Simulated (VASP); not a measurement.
Here is a VASP 6.6.1 calculation.

Contents of INCAR:

```
SYSTEM = La
ALGO = Normal
EDIFF = 1E-6
ENCUT = 500
GGA_COMPAT = .FALSE.
ISIF = 2
ISMEAR = -1
LASPH = .TRUE.
LCHARG = .FALSE.
LMAXMIX = 6
LREAL = .FALSE.
LWAVE = .FALSE.
NBANDS = 12
NELM = 200
PREC = Accurate
SIGMA = 0.1
```

The input KPOINTS:

```
k-points
0
G
  17 17 17
  0 0 0
```

POSCAR

```
La
1.0
   -1.6034713611      1.6034713611      1.6034713611
    1.6034713611     -1.6034713611      1.6034713611
    1.6034713611      1.6034713611     -1.6034713611
La
1
Direct
    0.0000000000      0.0000000000      0.0000000000
```

Potentials or basis: VASP PAW LDA potentials, release 64 (La).

Command:

```sh
$ cat potpaw_LDA.64/La/POTCAR > POTCAR
$ mpirun -np 1 vasp_std > vasp.out
```

Q: Predict the band gap on the k mesh.

A: Zero (an odd number of electrons rules out a gap without spin polarisation).

Q: What does it give for the pressure?

A: 92.2 GPa.

Caveat: the cell stands under pressure; spin-orbit coupling is left out, which moves the levels of the heavy elements.

Cost: the LDA single point behind this took 35 s (wall time) on one MPI rank of Intel Xeon 8481C. The host was shared, so the time is rough.
